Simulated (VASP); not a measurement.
# AlNi (Pmmm) in VASP: single point with PBE

Aim: the single point of AlNi with PBE.

Program: VASP 6.6.1. These are calculated values, not measurements. Logs are shortened: lines on timing, memory, paths and dates and some standing lists are left out, and cuts for length are marked.

## (1) The cell of the first run

The structure is orthorhombic, space group Pmmm (No. 47). The conventional cell has a = 2.571 Å, b = 2.900 Å, c = 3.206 Å, α = 90.00°, β = 90.00°, γ = 90.00°. Within 3.3 Å of Al (site symmetry mmm) lie 8 Ni at 2.52 Å and 6 Al at 2.57 to 3.21 Å. Ni (site symmetry mmm) has 8 Al at 2.52 Å and 6 Ni at 2.57 to 3.21 Å within 3.3 Å.

## (2) Single point, PBE (normal strain along x -0.1100, normal strain along y +0.1100)

The input, INCAR:

```
PREC = Accurate ; ENCUT = 520
EDIFF = 1E-6 ; ISMEAR = 0
SIGMA = 0.15 ; LREAL = F
LASPH = T ; NELM = 60
ALGO = Fast ; ISIF = 2
LWAVE = F ; LCHARG = T
GGA = PE ; LELF = T
LVHAR = T ; NBANDS = 14
```

The input, KPOINTS:

```
regular mesh
0
Gamma
  16 16 16
```

The input, POSCAR:

```
AlNi
1.0
    1.8179426107     -1.8179125270      0.0000000000
    2.2673142466      2.2672915993      0.0000000000
    0.0000000000      0.0000000000      2.9004437058
Al Ni
1 1
Direct
    0.0000000000      0.0000000000      0.0000000000
    0.5000000000      0.5000000000      0.5000000000
```

Potentials or basis: VASP PAW PBE potentials, release 64 (Al, Ni).

Run with:

```bash
> cat potpaw_PBE.64/Al/POTCAR potpaw_PBE.64/Ni/POTCAR > POTCAR
> mpirun -np 1 vasp_std > vasp.out
```

OUTCAR:

```text
PREC = Accurate
   ENCUT = 520
   EDIFF = 1E-6
   ISMEAR = 0
   LREAL = F
   LASPH = T
   NELM = 60
   ISIF = 2
   GGA = PE

 ion  position               nearest neighbor table
   1  0.000  0.000  0.000-   2 2.52   2 2.52   2 2.52   2 2.52   2 2.52   2 2.52   2 2.52   2 2.52

   2  0.500  0.500  0.500-   1 2.52   1 2.52   1 2.52   1 2.52   1 2.52   1 2.52   1 2.52   1 2.52

  LATTYP: Found a simple monoclinic cell.
 ALAT       =     2.5709378234
 B/A-ratio  =     1.1281656365
 C/A-ratio  =     1.2471910112
 COS(beta)  =    -0.0000132685

  Lattice vectors:

 A1 = (   1.8179426107,  -1.8179125270,   0.0000000000)
 A2 = (   0.0000000000,   0.0000000000,   2.9004437058)
 A3 = (  -2.2673142466,  -2.2672915993,   0.0000000000)

Analysis of symmetry for initial positions (statically):
=====================================================================
 Subroutine PRICEL returns:
 Original cell was already a primitive cell.

 Routine SETGRP: Setting up the symmetry group for a
 simple monoclinic supercell.

 Subroutine GETGRP returns: Found  4 space group operations
 (whereof  4 operations were pure point group operations)
 out of a pool of  4 trial point group operations.

The static configuration has the point symmetry C_2h.

Analysis of symmetry for dynamics (positions and initial velocities):
=====================================================================
 Subroutine PRICEL returns:
 Original cell was already a primitive cell.

 Routine SETGRP: Setting up the symmetry group for a
 simple monoclinic supercell.

 Subroutine GETGRP returns: Found  4 space group operations
 (whereof  4 operations were pure point group operations)
 out of a pool of  4 trial point group operations.

The dynamic configuration has the point symmetry C_2h.

 Subroutine INISYM returns: Found  4 space group operations
 (whereof  4 operations are pure point group operations),
 and found     1 'primitive' translations

----------------------------------------------------------------------------------------

                                     Primitive cell

  volume of cell :      23.9101

  direct lattice vectors                    reciprocal lattice vectors
     1.817942611 -1.817912527  0.000000000     0.275037087 -0.275039834  0.000000000
     2.267314247  2.267291599  0.000000000     0.220524509  0.220528158  0.000000000
     0.000000000  0.000000000  2.900443706     0.000000000  0.000000000  0.344774835

  length of vectors
     2.570937823  3.206450544  2.900443706     0.388963121  0.311871331  0.344774835

  position of ions in fractional coordinates (direct lattice)
     0.000000000  0.000000000  0.000000000
     0.500000000  0.500000000  0.500000000

  ion indices of the primitive-cell ions
   primitive index   ion index
                 1           1
                 2           2

----------------------------------------------------------------------------------------

 KPOINTS: regular mesh

Automatic generation of k-mesh.
 Grid dimensions read from file:
 generate k-points for:   16   16   16

 Generating k-lattice:

  Cartesian coordinates                     Fractional coordinates (reciprocal lattice)
     0.017189818 -0.017189990  0.000000000     0.062500000  0.000000000  0.000000000
     0.013782782  0.013783010  0.000000000     0.000000000  0.062500000  0.000000000
     0.000000000  0.000000000  0.021548427     0.000000000  0.000000000  0.062500000

  Length of vectors
     0.024310195  0.019491958  0.021548427

  Shift w.r.t. Gamma in fractional coordinates (k-lattice)
     0.000000000  0.000000000  0.000000000

 Subroutine IBZKPT returns following result:
 ===========================================

 Found   1170 irreducible k-points:

 Following reciprocal coordinates:
            Coordinates               Weight
  0.000000  0.000000  0.000000      1.000000
  0.062500  0.000000  0.000000      2.000000
  0.125000  0.000000  0.000000      2.000000
  0.187500 -0.000000  0.000000      2.000000
  0.250000  0.000000  0.000000      2.000000
  0.312500  0.000000  0.000000      2.000000
[... 16 lines left out ...]
 -0.187500  0.062500  0.000000      2.000000
 -0.125000  0.062500  0.000000      2.000000
 [... further k-points ...]
   k-points           NKPTS =   1170   k-points in BZ     NKDIM =   1170   number of bands    NBANDS=     14
   number of dos      NEDOS =    301   number of ions     NIONS =      2
   total plane-waves  NPLWV =  11520
   dimension x,y,z NGX =    20 NGY =   24 NGZ =   24
   dimension x,y,z NGXF=    40 NGYF=   48 NGZF=   48
   ions per type =               1   1
   NGX,Y,Z   is equivalent  to a cutoff of  12.93, 12.44, 13.76 a.u.
   NGXF,Y,Z  is equivalent  to a cutoff of  25.87, 24.89, 27.51 a.u.
 SYSTEM =  unknown system
   PREC   = accura    normal or accurate (medium, high low for compatibility)
   ISTART =      0    job   : 0-new  1-cont  2-samecut
   ICHARG =      2    charge: 1-file 2-atom 10-const
   ISPIN  =      1    spin polarized calculation?
   LNONCOLLINEAR =      F non collinear calculations
   LSORBIT =      F    spin-orbit coupling
   LASPH  =      T    aspherical Exc in radial PAW
   ENCUT  =  520.0 eV  38.22 Ry    6.18 a.u.   4.78  5.96  5.39*2*pi/ulx,y,z
   NELM   =     60;   NELMIN=  2; NELMDL= -5     # of ELM steps
   EDIFF  = 0.1E-05   stopping-criterion for ELM
   LREAL  =      F    real-space projection
   EDIFFG = 0.1E-04   stopping-criterion for IOM
   NSW    =      0    number of steps for IOM
   IBRION =     -1    ionic relax: 0-MD 1-quasi-New 2-CG
   NFREE  =      0    steps in history (QN), initial steepest desc. (CG)
   ISIF   =      2    stress and relaxation
   ISYM   =      2    0-nonsym 1-usesym 2-fastsym
   POTIM  = 0.5000    time-step for ionic-motion
   TEBEG  =    0.0;   TEEND  =   0.0 temperature during run
   PSTRESS=    0.0 pullay stress
   NELECT =      13.0000    total number of electrons
   NUPDOWN=      -1.0000    fix difference up-down
   EMIN   =  10.00;   EMAX   =-10.00  energy-range for DOS
   EFERMI =   0.00;   METHOD = LEGACY
   ISMEAR =     0;   SIGMA  =   0.15  broadening in eV -4-tet -1-fermi 0-gaus
   EFERMI_NEDOS =   21; number of points for ismear=-14 and -15
   IALGO  =     68    algorithm
   IMIX   =      4    mixing-type and parameters
     AMIX     =   0.40;   BMIX     =  1.00
     AMIX_MAG =   1.60;   BMIX_MAG =  1.00
  volume/ion in A,a.u.               =      11.96        80.68
  Fermi-wavevector in a.u.,A,eV,Ry     =   1.336172  2.524999 24.291245  1.785356
  Thomas-Fermi vector in A             =   2.464819
   LORBIT       =      0    0 simple, 1 ext, 2 COOP (PROOUT), +10 PAW based schemes
   GGA     = PE    functional components
   LHFCALC =     F    Hartree Fock is set to
   AEXX    =    0.0000 exact exchange contribution
   IVDW    =     0    specifies the selected vdW correction
   LEPSILON=     F    determine dielectric tensor
   LRPA    =     F    only Hartree local field effects (RPA)
 non-spin polarized calculation
 RMM-DIIS sequential band-by-band and
 Gauss-broadening in eV      SIGMA  =   0.15
  energy-cutoff  :      520.00
  volume of cell :       23.91
 maximum number of plane-waves:       668
   NGX =  9   NGY = 11   NGZ = 11

 number of electron      13.0000004 magnetization

 Free energy of the ion-electron system (eV)
  ---------------------------------------------------
  ext. energy  EPLUGINS =         0.00000000
  ---------------------------------------------------
  free energy    TOTEN  =       -10.37849206 eV

  energy without entropy =      -10.36807387  energy(sigma->0) =      -10.37328297

 E-fermi :  10.0535     XC(G=0): -12.0474

 val. band max:       10.0485479237   @ k =   0.5000   0.1875   0.1875
 cond. band min:      10.0562011379   @ k =  -0.0000   0.1875   0.0625
 fundamental gap:      0.0076532142
 Fermi energy:        10.0534693231

 k-point     1 :       0.0000    0.0000    0.0000
  band No.  band energies     occupation
      1      -1.1413      2.00000
      2       6.6100      2.00000
      3       6.7811      2.00000
      4       8.2022      2.00000
      5       8.6076      2.00000
      6       8.7947      2.00000
      7      12.1079      0.00000
      8      15.2463      0.00000
      9      16.5427      0.00000
     10      18.2469      0.00000
     11      20.1202      0.00000
     12      25.2707      0.00000
     13      28.5368      0.00000
     14      30.2038      0.00000

 k-point     2 :       0.0625    0.0000    0.0000
  band No.  band energies     occupation
      1      -1.0514      2.00000
      2       6.6448      2.00000
      3       6.8074      2.00000
      4       8.2103      2.00000
      5       8.5206      2.00000
      6       8.7425      2.00000
      7      12.2597      0.00000
      8      15.3627      0.00000
      9      16.4815      0.00000
     10      17.7353      0.00000
     11      20.0592      0.00000
     12      26.1093      0.00000
     13      28.5654      0.00000
     14      30.0687      0.00000

 k-point     3 :       0.1250    0.0000    0.0000
  band No.  band energies     occupation
      1      -0.7830      2.00000
      2       6.7406      2.00000
      3       6.8790      2.00000
      4       8.2335      2.00000
      5       8.2998      2.00000
      6       8.6003      2.00000
      7      12.6766      0.00000
      8      15.6996      0.00000
      9      15.7793      0.00000
     10      17.0892      0.00000
     11      20.1292      0.00000
     12      27.9806      0.00000
     13      28.4689      0.00000
     14      28.6496      0.00000
[... 324 lines left out ...]
 k-point    23 :      -0.1875    0.0625    0.0000
  band No.  band energies     occupation
      1      -0.2836      2.00000
      2       6.8515      2.00000
      3       6.9746      2.00000
      4       8.0058      2.00000
      5       8.2473      2.00000
      6       8.4066      2.00000
      7      12.7477      0.00000
      8      14.4118      0.00000
      9      16.3033      0.00000
     10      17.5796      0.00000
     11      20.4621      0.00000
     12      25.9692      0.00000
     13      28.1562      0.00000
     14      29.0271      0.00000

 k-point    24 :      -0.1250    0.0625    0.0000
  band No.  band energies     occupation
      1      -0.7257      2.00000
      2       6.7118      2.00000
      3       6.8862      2.00000
      4       8.2130      2.00000
      5       8.2854      2.00000
      6       8.6026      2.00000
      7      12.2219      0.00000
      8      15.7773      0.00000
      9      15.9796      0.00000
     10      17.4538      0.00000
     11      20.1985      0.00000
     12      27.6397      0.00000
     13      27.9320      0.00000
     14      28.2511      0.00000

 [... further k-points ...]

------------------------ aborting loop because EDIFF is reached ----------------------------------------

  FORCE on cell =-STRESS in cart. coord.  units (eV):
  Direction    XX          YY          ZZ          XY          YZ          ZX
  --------------------------------------------------------------------------------------
  -------------------------------------------------------------------------------------
  Total        1.1658834      1.1663039     -0.3410124     -1.6482340      0.0000000      0.0000000
  in kB       78.1241188     78.1522993    -22.8507384   -110.4457228      0.0000000      0.0000000
  external PRESSURE =      44.4752266 kB  Pullay stress =       0.0000000 kB

 VOLUME and BASIS-vectors are now :
 -----------------------------------------------------------------------------
  energy-cutoff  :      520.00
  volume of cell :       23.91
      direct lattice vectors                 reciprocal lattice vectors
     1.817942611 -1.817912527  0.000000000     0.275037087 -0.275039834  0.000000000
     2.267314247  2.267291599  0.000000000     0.220524509  0.220528158  0.000000000
     0.000000000  0.000000000  2.900443706     0.000000000  0.000000000  0.344774835

 POSITION                                       TOTAL-FORCE (eV/Angst)
 -----------------------------------------------------------------------------------
      0.00000      0.00000      0.00000         0.000000      0.000000      0.000000
      2.04263      0.22469      1.45022         0.000000      0.000000      0.000000
 -----------------------------------------------------------------------------------
    total drift:                                0.000000      0.000000      0.000000

  FREE ENERGIE OF THE ION-ELECTRON SYSTEM (eV)
  ---------------------------------------------------
  free  energy   TOTEN  =       -10.3784920642 eV

  energy  without entropy=      -10.3680738716  energy(sigma->0) =      -10.37328297
```

Run time: 8.2 min. Hardware: 1 thread of Oxide Virtual Turin-like, shared host; peak memory 0.44 GiB.

What came out:

```yaml
Free_energy: -10.3785 eV
Pressure: 4.4 GPa
Band_gap_on_the_k_mesh: zero (an odd number of electrons rules out a gap without spin polarisation)
```

Caveat: the cell differs from its parent crystal (normal strain along x -0.1100, normal strain along y +0.1100); the stress differs along the axes, from -2 to 8 GPa. Spin polarisation is off, so any magnetic state and its effect on volume and gap are missing.
